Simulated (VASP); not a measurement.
# FeSi (F-43m) in VASP: further runs

The runs below take FeSi through single point, with PBE.

All numbers are computed with VASP 6.6.1; they aren't measurements. Logs are shortened: lines on timing, memory, paths and dates and some standing lists are left out, and cuts for length are marked.

## 1. The cell of the first run

The structure is cubic, space group F-43m (No. 216). Conventional cell: a = 5.175 Å, b = 5.175 Å, c = 5.175 Å, α = 90.00°, β = 90.00°, γ = 90.00°. Within 3.0 Å of Fe (site symmetry -43m) lie 4 Si at 2.24 Å. Si (site symmetry -43m) has 4 Fe at 2.24 Å within 3.0 Å.

## 2. Single point, PBE, collinear spin, antiferromagnetic start

Input file INCAR:

```
PREC = Accurate
ENCUT = 520
EDIFF = 1E-6
ISMEAR = 0
SIGMA = 0.1
LREAL = False
LASPH = True
NELM = 150
ALGO = Normal
ISIF = 2
LWAVE = False
LCHARG = False
ISPIN = 2
MAGMOM = 3 -3 0 0
LORBIT = 11
LMAXMIX = 4
GGA = PE
NBANDS = 24
```

Input file KPOINTS:

```
Automatic mesh
0
Gamma
  14 14 7
```

Input file POSCAR:

```
FeSi
1.0
    0.0000000000      2.5876982554      2.5876982554
    5.1753965107      2.5876982554      2.5876982554
    5.1753965107      5.1753965107      0.0000000000
Fe Si
2 2
Direct
    1.0000000000      0.0000000000      1.0000000000
    1.0000000000      0.0000000000      0.5000000000
    0.2500000000      0.2500000000      0.0000000000
    0.2500000000      0.2500000000      0.5000000000
```

Potentials or basis: VASP PAW PBE potentials, release 64 (Fe, Si).

Run with:

```sh
cat potpaw_PBE.64/Fe/POTCAR potpaw_PBE.64/Si/POTCAR > POTCAR
mpirun -np 1 vasp_std > vasp.out
```

OUTCAR:

```text
PREC = Accurate
   ENCUT = 520
   EDIFF = 1E-6
   ISMEAR = 0
   LREAL = False
   LASPH = True
   NELM = 150
   ISIF = 2
   ISPIN = 2
   LORBIT = 11
   GGA = PE

 ion  position               nearest neighbor table
   1  0.000  0.000  0.000-   4 2.24   4 2.24   3 2.24   3 2.24
   2  0.000  0.000  0.500-   3 2.24   3 2.24   4 2.24   4 2.24
   3  0.250  0.250  0.000-   2 2.24   2 2.24   1 2.24   1 2.24
   4  0.250  0.250  0.500-   1 2.24   1 2.24   2 2.24   2 2.24

  LATTYP: Found a simple tetragonal cell.
 ALAT       =     3.6595579680
 C/A-ratio  =     1.4142135624

  Lattice vectors:

 A1 = (   0.0000000000,  -2.5876982553,   2.5876982554)
 A2 = (   0.0000000000,  -2.5876982554,  -2.5876982554)
 A3 = (   5.1753965107,   0.0000000000,   0.0000000000)

Analysis of symmetry for initial positions (statically):
=====================================================================
 Subroutine PRICEL returns following result:

  LATTYP: Found a face centered cubic cell.
 ALAT       =     5.1753965107

  Lattice vectors:

 A1 = (  -2.5876982553,   2.5876982554,   0.0000000000)
 A2 = (  -2.5876982553,   0.0000000001,   2.5876982554)
 A3 = (   0.0000000000,   2.5876982554,   2.5876982554)

   2 primitive cells build up your supercell.

 Routine SETGRP: Setting up the symmetry group for a
 simple tetragonal supercell.

 Subroutine GETGRP returns: Found  8 space group operations
 (whereof  8 operations were pure point group operations)
 out of a pool of 16 trial point group operations.

The static configuration has the point symmetry D_2d.

Analysis of symmetry for dynamics (positions and initial velocities):
=====================================================================
 Subroutine PRICEL returns following result:

  LATTYP: Found a face centered cubic cell.
 ALAT       =     5.1753965107

  Lattice vectors:

 A1 = (  -2.5876982553,   2.5876982554,   0.0000000000)
 A2 = (  -2.5876982553,   0.0000000001,   2.5876982554)
 A3 = (   0.0000000000,   2.5876982554,   2.5876982554)

   2 primitive cells build up your supercell.

 Routine SETGRP: Setting up the symmetry group for a
 simple tetragonal supercell.

 Subroutine GETGRP returns: Found  8 space group operations
 (whereof  8 operations were pure point group operations)
 out of a pool of 16 trial point group operations.

The dynamic configuration has the point symmetry D_2d.

Analysis of structural, dynamic, and magnetic symmetry:
=====================================================================
 Subroutine PRICEL returns following result:

  LATTYP: Found a face centered cubic cell.
 ALAT       =     5.1753965107

  Lattice vectors:

 A1 = (  -2.5876982553,   2.5876982554,   0.0000000000)
 A2 = (  -2.5876982553,   0.0000000001,   2.5876982554)
 A3 = (   0.0000000000,   2.5876982554,   2.5876982554)

   2 primitive cells build up your supercell.

 Routine SETGRP: Setting up the symmetry group for a
 simple tetragonal supercell.

 Subroutine GETGRP returns: Found  8 space group operations
 (whereof  8 operations were pure point group operations)
 out of a pool of 16 trial point group operations.

The overall configuration has the point symmetry D_2d.

 Subroutine INISYM returns: Found  8 space group operations
 (whereof  8 operations are pure point group operations),
 and found     2 'primitive' translations

----------------------------------------------------------------------------------------

                                     Primitive cell

  volume of cell :      34.6554

  direct lattice vectors                    reciprocal lattice vectors
    -2.587698255  2.587698255  0.000000000    -0.193221910  0.193221910 -0.193221910
    -2.587698255  0.000000000  2.587698255    -0.193221910 -0.193221910  0.193221910
     0.000000000  2.587698255  2.587698255     0.193221910  0.193221910  0.193221910

  length of vectors
     3.659557968  3.659557968  3.659557968     0.334670166  0.334670166  0.334670166

  position of ions in fractional coordinates (direct lattice)
     0.000000000  0.000000000  0.000000000
     0.750000000  0.750000000  0.750000000

  ion indices of the primitive-cell ions
   primitive index   ion index
                 1           1
                 2           3

----------------------------------------------------------------------------------------

 KPOINTS: Automatic mesh

Automatic generation of k-mesh.
 Grid dimensions read from file:
 generate k-points for:   14   14    7

 Generating k-lattice:

  Cartesian coordinates                     Fractional coordinates (reciprocal lattice)
    -0.013801565  0.013801565  0.013801565     0.071428571  0.000000000  0.000000000
     0.013801565 -0.013801565  0.013801565     0.000000000  0.071428571  0.000000000
     0.000000000  0.027603130 -0.027603130     0.000000000  0.000000000  0.142857143

  Length of vectors
     0.023905012  0.023905012  0.039036721

  Shift w.r.t. Gamma in fractional coordinates (k-lattice)
     0.000000000  0.000000000  0.000000000

 Subroutine IBZKPT returns following result:
 ===========================================

 Found    144 irreducible k-points:

 Following reciprocal coordinates:
            Coordinates               Weight
  0.000000  0.000000  0.000000      1.000000
  0.071429  0.000000  0.000000      8.000000
  0.142857  0.000000  0.000000      8.000000
  0.214286  0.000000  0.000000      8.000000
  0.285714  0.000000  0.000000      8.000000
  0.357143  0.000000  0.000000      8.000000
[... 16 lines left out ...]
  0.214286  0.142857  0.000000     16.000000
  0.285714  0.142857  0.000000     16.000000
 [... further k-points ...]
   k-points           NKPTS =    144   k-points in BZ     NKDIM =    144   number of bands    NBANDS=     24
   number of dos      NEDOS =    301   number of ions     NIONS =      4
   total plane-waves  NPLWV =  72576
   dimension x,y,z NGX =    28 NGY =   48 NGZ =   54
   dimension x,y,z NGXF=    56 NGYF=   96 NGZF=  108
   ions per type =               2   2
   NGX,Y,Z   is equivalent  to a cutoff of  12.72, 12.59, 12.27 a.u.
   NGXF,Y,Z  is equivalent  to a cutoff of  25.44, 25.18, 24.53 a.u.
 SYSTEM =  unknown system
   PREC   = accura    normal or accurate (medium, high low for compatibility)
   ISTART =      0    job   : 0-new  1-cont  2-samecut
   ICHARG =      2    charge: 1-file 2-atom 10-const
   ISPIN  =      2    spin polarized calculation?
   LNONCOLLINEAR =      F non collinear calculations
   LSORBIT =      F    spin-orbit coupling
   LASPH  =      T    aspherical Exc in radial PAW
   ENCUT  =  520.0 eV  38.22 Ry    6.18 a.u.   6.80 11.79 13.61*2*pi/ulx,y,z
   NELM   =    150;   NELMIN=  2; NELMDL= -5     # of ELM steps
   EDIFF  = 0.1E-05   stopping-criterion for ELM
   LREAL  =      F    real-space projection
   EDIFFG = 0.1E-04   stopping-criterion for IOM
   NSW    =      0    number of steps for IOM
   IBRION =     -1    ionic relax: 0-MD 1-quasi-New 2-CG
   NFREE  =      0    steps in history (QN), initial steepest desc. (CG)
   ISIF   =      2    stress and relaxation
   ISYM   =      2    0-nonsym 1-usesym 2-fastsym
   POTIM  = 0.5000    time-step for ionic-motion
   TEBEG  =    0.0;   TEEND  =   0.0 temperature during run
   PSTRESS=    0.0 pullay stress
   NELECT =      24.0000    total number of electrons
   NUPDOWN=      -1.0000    fix difference up-down
   EMIN   =  10.00;   EMAX   =-10.00  energy-range for DOS
   EFERMI =   0.00;   METHOD = LEGACY
   ISMEAR =     0;   SIGMA  =   0.10  broadening in eV -4-tet -1-fermi 0-gaus
   EFERMI_NEDOS =   21; number of points for ismear=-14 and -15
   IALGO  =     38    algorithm
   IMIX   =      4    mixing-type and parameters
     AMIX     =   0.40;   BMIX     =  1.00
     AMIX_MAG =   1.60;   BMIX_MAG =  1.00
  volume/ion in A,a.u.               =      17.33       116.93
  Fermi-wavevector in a.u.,A,eV,Ry     =   1.149595  2.172420 17.981040  1.321569
  Thomas-Fermi vector in A             =   2.286264
   LORBIT       =     11    0 simple, 1 ext, 2 COOP (PROOUT), +10 PAW based schemes
   GGA     = PE    functional components
   LHFCALC =     F    Hartree Fock is set to
   AEXX    =    0.0000 exact exchange contribution
   IVDW    =     0    specifies the selected vdW correction
   LEPSILON=     F    determine dielectric tensor
   LRPA    =     F    only Hartree local field effects (RPA)
 spin polarized calculation
 Gauss-broadening in eV      SIGMA  =   0.10
  energy-cutoff  :      520.00
  volume of cell :       69.31
 maximum number of plane-waves:      1900
   NGX = 13   NGY = 23   NGZ = 27

 number of electron      23.9999997 magnetization       0.0000000

 number of electron      23.9999997 magnetization      -0.0000000

 Free energy of the ion-electron system (eV)
  ---------------------------------------------------
  ext. energy  EPLUGINS =         0.00000000
  ---------------------------------------------------
  free energy    TOTEN  =       -24.46668746 eV

  energy without entropy =      -24.44720483  energy(sigma->0) =      -24.45694614

 E-fermi :   4.3527     XC(G=0): -10.3399

 val. band max:        4.3472483981   @ k =   0.0714   0.0714   0.0000
 cond. band min:       4.3538509691   @ k =   0.0000   0.0000   0.1429
 fundamental gap:      0.0066025710
 Fermi energy:         4.3526530746

 spin component 1

 k-point     1 :       0.0000    0.0000    0.0000
  band No.  band energies     occupation
      1      -5.2419      1.00000
      2      -1.9969      1.00000
      3       0.3953      1.00000
      4       2.1150      1.00000
      5       2.1249      1.00000
      6       2.1249      1.00000
[... 16 lines left out ...]
     23      12.0897      0.00000
     24      12.9074      0.00000

 k-point     2 :       0.0714    0.0000    0.0000
  band No.  band energies     occupation
      1      -5.1663      1.00000
      2      -2.0789      1.00000
      3       0.4953      1.00000
      4       2.0791      1.00000
      5       2.1375      1.00000
      6       2.1397      1.00000
[... 16 lines left out ...]
     23      12.3779      0.00000
     24      13.3802      0.00000
[... 565 lines left out ...]
     23      14.3707      0.00000
     24      14.5935      0.00000

 k-point    24 :       0.2857    0.1429    0.0000
  band No.  band energies     occupation
      1      -4.1848      1.00000
      2      -2.1989      1.00000
      3       1.1675      1.00000
      4       1.5836      1.00000
      5       1.9191      1.00000
      6       2.3146      1.00000
[... 16 lines left out ...]
     23      14.4121      0.00000
     24      14.7796      0.00000

 [... further k-points ...]

 spin component 2

 k-point     1 :       0.0000    0.0000    0.0000
  band No.  band energies     occupation
      1      -5.2419      1.00000
      2      -1.9969      1.00000
      3       0.3953      1.00000
      4       2.1150      1.00000
      5       2.1249      1.00000
      6       2.1249      1.00000
[... 16 lines left out ...]
     23      12.0897      0.00000
     24      12.9074      0.00000

 k-point     2 :       0.0714    0.0000    0.0000
  band No.  band energies     occupation
      1      -5.1663      1.00000
      2      -2.0789      1.00000
      3       0.4953      1.00000
      4       2.0791      1.00000
      5       2.1375      1.00000
      6       2.1397      1.00000
[... 16 lines left out ...]
     23      12.3779      0.00000
     24      13.3802      0.00000
[... 565 lines left out ...]
     23      14.3707      0.00000
     24      14.5935      0.00000

 k-point    24 :       0.2857    0.1429    0.0000
  band No.  band energies     occupation
      1      -4.1848      1.00000
      2      -2.1989      1.00000
      3       1.1675      1.00000
      4       1.5836      1.00000
      5       1.9191      1.00000
      6       2.3146      1.00000
[... 16 lines left out ...]
     23      14.4121      0.00000
     24      14.7796      0.00000

 [... further k-points ...]

------------------------ aborting loop because EDIFF is reached ----------------------------------------

  FORCE on cell =-STRESS in cart. coord.  units (eV):
  Direction    XX          YY          ZZ          XY          YZ          ZX
  --------------------------------------------------------------------------------------
  -------------------------------------------------------------------------------------
  Total        0.0995036     -0.0631670     -0.0631670      0.0000000     -0.0000000     -0.0000000
  in kB        2.3001102     -1.4601572     -1.4601572      0.0000000     -0.0000000     -0.0000000
  external PRESSURE =      -0.2067348 kB  Pullay stress =       0.0000000 kB

 VOLUME and BASIS-vectors are now :
 -----------------------------------------------------------------------------
  energy-cutoff  :      520.00
  volume of cell :       69.31
      direct lattice vectors                 reciprocal lattice vectors
     0.000000000  2.587698255  2.587698255    -0.193221910  0.193221910  0.193221910
     5.175396511  2.587698255  2.587698255     0.193221910 -0.193221910  0.193221910
     5.175396511  5.175396511  0.000000000     0.000000000  0.193221910 -0.193221910

 POSITION                                       TOTAL-FORCE (eV/Angst)
 -----------------------------------------------------------------------------------
      0.00000      0.00000      0.00000         0.000000     -0.000000      0.000000
      2.58770      2.58770      0.00000         0.000000     -0.000000     -0.000000
      1.29385      1.29385      1.29385         0.000000      0.000000     -0.000000
      3.88155      3.88155      1.29385        -0.000000      0.000000      0.000000
 -----------------------------------------------------------------------------------
    total drift:                                0.000005      0.000002     -0.000001

  FREE ENERGIE OF THE ION-ELECTRON SYSTEM (eV)
  ---------------------------------------------------
  free  energy   TOTEN  =       -24.4666874617 eV

  energy  without entropy=      -24.4472048281  energy(sigma->0) =      -24.45694614

 total charge

# of ion       s       p       d       tot
------------------------------------------
    1        0.489   0.383   6.485   7.357
    2        0.489   0.383   6.485   7.357
    3        0.825   0.883   0.000   1.708
    4        0.825   0.883   0.000   1.708
--------------------------------------------------
tot          2.628   2.532  12.970  18.131

 magnetization (x)

# of ion       s       p       d       tot
------------------------------------------
    1       -0.001  -0.006   1.274   1.267
    2        0.001   0.006  -1.274  -1.267
    3        0.000   0.000   0.000   0.000
    4        0.000   0.000   0.000   0.000
--------------------------------------------------
tot          0.000   0.000   0.000   0.000
```

Run time: 10 min. Hardware: 1 thread of Intel Xeon Platinum 8488C (Sapphire Rapids), shared host; peak memory 0.55 GiB.

Results:

```
Free energy                                           : -24.4667 eV
Pressure                                              : 0.0 GPa
Band gap on the k mesh                                : zero (filled and empty bands overlap)
Net moment                                            : 0.00 μB per cell
Site moments                                          : Fe +1.27, -1.27; Si +0.00 μB
Valence electrons inside the program's atomic spheres : Fe 7.36; Si 1.71
```

Caveat: the antiferromagnetic order is the one typed at the start, and another may lie lower.

(Continued in part 2 of 2.)
